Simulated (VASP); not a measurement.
# GaN in VASP: further runs

The runs below take GaN through single point, with PBE, r2SCAN.

All numbers are computed with VASP 6.6.1; they aren't measurements. Logs are shortened: lines on timing, memory, paths and dates and some standing lists are left out, and cuts for length are marked.

## (1) The cell of the first run

The structure is hexagonal, space group P6_3/mmc (No. 194). The conventional cell has a = 3.419 Å, b = 3.419 Å, c = 4.501 Å, α = 90.00°, β = 90.00°, γ = 120.00°. Within 2.6 Å of Ga (site symmetry -6m2) lie 5 N at 1.97 to 2.25 Å. N (site symmetry -6m2) has 5 Ga at 1.97 to 2.25 Å within 2.6 Å.

## (2) Single point, PBE (epitaxial xy strain +3.6%)

Input file INCAR:

```
  PREC = Accurate
  ENCUT = 520
  EDIFF = 1E-6
  ISMEAR = -1
  SIGMA = 0.02
  LREAL = F
  LASPH = T
  NELM = 60
  ALGO = Normal
  ISIF = 2
  LWAVE = F
  LCHARG = F
  GGA = PE
  NBANDS = 26
```

Input file KPOINTS:

```
Automatic mesh
0
Gamma
  12 12 6
```

Input file POSCAR:

```
GaN
1.0
    3.4188379246      0.0000000000      0.0000000000
   -1.7094189623      2.9608004941      0.0000000000
    0.0000000000      0.0000000000      4.5014204732
Ga N
2 2
Direct
    0.3333333333      0.6666666667      0.2500000000
    0.6666666667      0.3333333333      0.7500000000
    0.6666666667      0.3333333333      0.2500000000
    0.3333333333      0.6666666667      0.7500000000
```

Potentials or basis: VASP PAW PBE potentials, release 64 (Ga_d, N).

Command:

```
$ cat potpaw_PBE.64/Ga_d/POTCAR potpaw_PBE.64/N/POTCAR > POTCAR
$ mpirun -np 1 vasp_std > vasp.out
```

OUTCAR:

```text
PREC = Accurate
   ENCUT = 520
   EDIFF = 1E-6
   ISMEAR = -1
   LREAL = F
   LASPH = T
   NELM = 60
   ISIF = 2
   GGA = PE

 ion  position               nearest neighbor table
   1  0.333  0.667  0.250-   3 1.97   3 1.97   3 1.97   4 2.25   4 2.25
   2  0.667  0.333  0.750-   4 1.97   4 1.97   4 1.97   3 2.25   3 2.25
   3  0.667  0.333  0.250-   1 1.97   1 1.97   1 1.97   2 2.25   2 2.25
   4  0.333  0.667  0.750-   2 1.97   2 1.97   2 1.97   1 2.25   1 2.25

  LATTYP: Found a hexagonal cell.
 ALAT       =     3.4188379246
 C/A-ratio  =     1.3166521995

  Lattice vectors:

 A1 = (   3.4188379246,   0.0000000000,   0.0000000000)
 A2 = (  -1.7094189623,   2.9608004941,   0.0000000000)
 A3 = (   0.0000000000,   0.0000000000,   4.5014204732)

Analysis of symmetry for initial positions (statically):
=====================================================================
 Subroutine PRICEL returns:
 Original cell was already a primitive cell.

 Routine SETGRP: Setting up the symmetry group for a
 hexagonal supercell.

 Subroutine GETGRP returns: Found 24 space group operations
 (whereof 12 operations were pure point group operations)
 out of a pool of 24 trial point group operations.

The static configuration has the point symmetry D_3d.
 The point group associated with its full space group is D_6h.

Analysis of symmetry for dynamics (positions and initial velocities):
=====================================================================
 Subroutine PRICEL returns:
 Original cell was already a primitive cell.

 Routine SETGRP: Setting up the symmetry group for a
 hexagonal supercell.

 Subroutine GETGRP returns: Found 24 space group operations
 (whereof 12 operations were pure point group operations)
 out of a pool of 24 trial point group operations.

The dynamic configuration has the point symmetry D_3d.
 The point group associated with its full space group is D_6h.

 Subroutine INISYM returns: Found 24 space group operations
 (whereof 12 operations are pure point group operations),
 and found     1 'primitive' translations

----------------------------------------------------------------------------------------

                                     Primitive cell

  volume of cell :      45.5656

  direct lattice vectors                    reciprocal lattice vectors
     3.418837925  0.000000000  0.000000000     0.292497048  0.168873249  0.000000000
    -1.709418962  2.960800494  0.000000000     0.000000000  0.337746499  0.000000000
     0.000000000  0.000000000  4.501420473     0.000000000  0.000000000  0.222152098

  length of vectors
     3.418837925  3.418837925  4.501420473     0.337746499  0.337746499  0.222152098

  position of ions in fractional coordinates (direct lattice)
     0.333333333  0.666666667  0.250000000
     0.666666667  0.333333333  0.750000000
     0.666666667  0.333333333  0.250000000
     0.333333333  0.666666667  0.750000000

  ion indices of the primitive-cell ions
   primitive index   ion index
                 1           1
                 2           2
                 3           3
                 4           4

----------------------------------------------------------------------------------------

 KPOINTS: Automatic mesh

Automatic generation of k-mesh.
 Grid dimensions read from file:
 generate k-points for:   12   12    6

 Generating k-lattice:

  Cartesian coordinates                     Fractional coordinates (reciprocal lattice)
     0.024374754  0.014072771  0.000000000     0.083333333  0.000000000  0.000000000
     0.000000000  0.028145542  0.000000000     0.000000000  0.083333333  0.000000000
     0.000000000  0.000000000  0.037025350     0.000000000  0.000000000  0.166666667

  Length of vectors
     0.028145542  0.028145542  0.037025350

  Shift w.r.t. Gamma in fractional coordinates (k-lattice)
     0.000000000  0.000000000  0.000000000

 Subroutine IBZKPT returns following result:
 ===========================================

 Found     76 irreducible k-points:

 Following reciprocal coordinates:
            Coordinates               Weight
  0.000000  0.000000  0.000000      1.000000
  0.083333 -0.000000  0.000000      6.000000
  0.166667 -0.000000  0.000000      6.000000
  0.250000 -0.000000  0.000000      6.000000
  0.333333 -0.000000  0.000000      6.000000
  0.416667 -0.000000  0.000000      6.000000
[... 16 lines left out ...]
  0.250000 -0.000000  0.166667     12.000000
  0.333333 -0.000000  0.166667     12.000000
 [... further k-points ...]
   k-points           NKPTS =     76   k-points in BZ     NKDIM =     76   number of bands    NBANDS=     26
   number of dos      NEDOS =    301   number of ions     NIONS =      4
   total plane-waves  NPLWV =  28224
   dimension x,y,z NGX =    28 NGY =   28 NGZ =   36
   dimension x,y,z NGXF=    56 NGYF=   56 NGZF=   72
   ions per type =               2   2
   NGX,Y,Z   is equivalent  to a cutoff of  13.62, 13.62, 13.30 a.u.
   NGXF,Y,Z  is equivalent  to a cutoff of  27.23, 27.23, 26.59 a.u.
 SYSTEM =  unknown system
   PREC   = accura    normal or accurate (medium, high low for compatibility)
   ISTART =      0    job   : 0-new  1-cont  2-samecut
   ICHARG =      2    charge: 1-file 2-atom 10-const
   ISPIN  =      1    spin polarized calculation?
   LNONCOLLINEAR =      F non collinear calculations
   LSORBIT =      F    spin-orbit coupling
   LASPH  =      T    aspherical Exc in radial PAW
   ENCUT  =  520.0 eV  38.22 Ry    6.18 a.u.   6.36  6.36  8.37*2*pi/ulx,y,z
   NELM   =     60;   NELMIN=  2; NELMDL= -5     # of ELM steps
   EDIFF  = 0.1E-05   stopping-criterion for ELM
   LREAL  =      F    real-space projection
   EDIFFG = 0.1E-04   stopping-criterion for IOM
   NSW    =      0    number of steps for IOM
   IBRION =     -1    ionic relax: 0-MD 1-quasi-New 2-CG
   NFREE  =      0    steps in history (QN), initial steepest desc. (CG)
   ISIF   =      2    stress and relaxation
   ISYM   =      2    0-nonsym 1-usesym 2-fastsym
   POTIM  = 0.5000    time-step for ionic-motion
   TEBEG  =    0.0;   TEEND  =   0.0 temperature during run
   PSTRESS=    0.0 pullay stress
   NELECT =      36.0000    total number of electrons
   NUPDOWN=      -1.0000    fix difference up-down
   EMIN   =  10.00;   EMAX   =-10.00  energy-range for DOS
   EFERMI =   0.00;   METHOD = LEGACY
   ISMEAR =    -1;   SIGMA  =   0.02  broadening in eV -4-tet -1-fermi 0-gaus
   EFERMI_NEDOS =   21; number of points for ismear=-14 and -15
   IALGO  =     38    algorithm
   IMIX   =      4    mixing-type and parameters
     AMIX     =   0.40;   BMIX     =  1.00
     AMIX_MAG =   1.60;   BMIX_MAG =  1.00
  volume/ion in A,a.u.               =      11.39        76.87
  Fermi-wavevector in a.u.,A,eV,Ry     =   1.513433  2.859974 31.163872  2.290480
  Thomas-Fermi vector in A             =   2.623225
   LORBIT       =      0    0 simple, 1 ext, 2 COOP (PROOUT), +10 PAW based schemes
   GGA     = PE    functional components
   LHFCALC =     F    Hartree Fock is set to
   AEXX    =    0.0000 exact exchange contribution
   IVDW    =     0    specifies the selected vdW correction
   LEPSILON=     F    determine dielectric tensor
   LRPA    =     F    only Hartree local field effects (RPA)
 non-spin polarized calculation
  energy-cutoff  :      520.00
  volume of cell :       45.57
 maximum number of plane-waves:      1245
 NGX is ok and might be reduce to    28

 number of electron      36.0000002 magnetization

 Free energy of the ion-electron system (eV)
  ---------------------------------------------------
  ext. energy  EPLUGINS =         0.00000000
  ---------------------------------------------------
  free energy    TOTEN  =       -23.28609100 eV

  energy without entropy =      -23.28609100  energy(sigma->0) =      -23.28609100

 E-fermi :   6.2684     XC(G=0): -11.7244

 val. band max:        5.8289403653   @ k =   0.0000   0.0000   0.0000
 cond. band min:       7.1720870985   @ k =   0.0000   0.0000   0.0000
 fundamental gap:      1.3431467332
 Fermi energy:         6.2683535050

 k-point     1 :       0.0000    0.0000    0.0000
  band No.  band energies     occupation
      1     -10.5140      2.00000
      2      -9.5680      2.00000
      3      -8.1817      2.00000
      4      -8.1817      2.00000
      5      -8.1716      2.00000
      6      -8.1716      2.00000
[... 18 lines left out ...]
     25      16.1339      0.00000
     26      18.2392      0.00000

 k-point     2 :       0.0833   -0.0000    0.0000
  band No.  band energies     occupation
      1     -10.4517      2.00000
      2      -9.5542      2.00000
      3      -8.1764      2.00000
      4      -8.1703      2.00000
      5      -8.1620      2.00000
      6      -8.1593      2.00000
[... 18 lines left out ...]
     25      16.1893      0.00000
     26      18.7546      0.00000

 k-point     3 :       0.1667   -0.0000    0.0000
  band No.  band energies     occupation
      1     -10.2795      2.00000
      2      -9.5193      2.00000
      3      -8.1571      2.00000
      4      -8.1399      2.00000
      5      -8.1245      2.00000
      6      -8.1244      2.00000
[... 18 lines left out ...]
     25      16.7618      0.00000
     26      17.6455      0.00000

 k-point     4 :       0.2500   -0.0000    0.0000
  band No.  band energies     occupation
      1     -10.0439      2.00000
      2      -9.4789      2.00000
      3      -8.1244      2.00000
      4      -8.1026      2.00000
      5      -8.1016      2.00000
      6      -8.0990      2.00000
[... 18 lines left out ...]
     25      17.0388      0.00000
     26      17.5764      0.00000
[... 496 lines left out ...]
      1     -10.1557      2.00000
      2      -9.4963      2.00000
      3      -8.1756      2.00000
      4      -8.1664      2.00000
      5      -8.1410      2.00000
      6      -8.1393      2.00000
[... 18 lines left out ...]
     25      16.3027      0.00000
     26      16.8296      0.00000

 k-point    23 :       0.2500   -0.0000    0.1667
  band No.  band energies     occupation
      1      -9.9314      2.00000
      2      -9.4482      2.00000
      3      -8.1417      2.00000
      4      -8.1357      2.00000
      5      -8.1115      2.00000
      6      -8.0955      2.00000
[... 18 lines left out ...]
     25      16.5345      0.00000
     26      17.0361      0.00000

 k-point    24 :       0.3333   -0.0000    0.1667
  band No.  band energies     occupation
      1      -9.7216      2.00000
      2      -9.4109      2.00000
      3      -8.1347      2.00000
      4      -8.1194      2.00000
      5      -8.0977      2.00000
      6      -8.0569      2.00000
[... 18 lines left out ...]
     25      16.7178      0.00000
     26      17.6517      0.00000

 [... further k-points ...]

------------------------ aborting loop because EDIFF is reached ----------------------------------------

  FORCE on cell =-STRESS in cart. coord.  units (eV):
  Direction    XX          YY          ZZ          XY          YZ          ZX
  --------------------------------------------------------------------------------------
  -------------------------------------------------------------------------------------
  Total       -1.2033557     -1.2033557      1.8321502      0.0000000      0.0000000      0.0000000
  in kB      -42.3123721    -42.3123721     64.4220325      0.0000000      0.0000000      0.0000000
  external PRESSURE =      -6.7342372 kB  Pullay stress =       0.0000000 kB

 VOLUME and BASIS-vectors are now :
 -----------------------------------------------------------------------------
  energy-cutoff  :      520.00
  volume of cell :       45.57
      direct lattice vectors                 reciprocal lattice vectors
     3.418837925  0.000000000  0.000000000     0.292497048  0.168873249  0.000000000
    -1.709418962  2.960800494  0.000000000     0.000000000  0.337746499  0.000000000
     0.000000000  0.000000000  4.501420473     0.000000000  0.000000000  0.222152098

 POSITION                                       TOTAL-FORCE (eV/Angst)
 -----------------------------------------------------------------------------------
     -0.00000      1.97387      1.12536         0.000000     -0.000000      0.000000
      1.70942      0.98693      3.37607        -0.000000      0.000000      0.000000
      1.70942      0.98693      1.12536         0.000000      0.000000      0.000000
     -0.00000      1.97387      3.37607        -0.000000      0.000000      0.000000
 -----------------------------------------------------------------------------------
    total drift:                                0.000000      0.000000     -0.000000

  FREE ENERGIE OF THE ION-ELECTRON SYSTEM (eV)
  ---------------------------------------------------
  free  energy   TOTEN  =       -23.2860910000 eV

  energy  without entropy=      -23.2860910000  energy(sigma->0) =      -23.28609100
```

Run time: 41 s. Hardware: 1 thread of Intel Xeon 6975P-C (Granite Rapids), shared host; peak memory 0.21 GiB.

Results:

```
Free energy            : -23.2861 eV
Pressure               : -0.7 GPa
Band gap on the k mesh : 1.34 eV
```

Caveat: the cell differs from its parent crystal (epitaxial xy strain +3.6%); the stress differs along the axes, from -4 to 6 GPa.

(Part 1 of 3 ends here.)
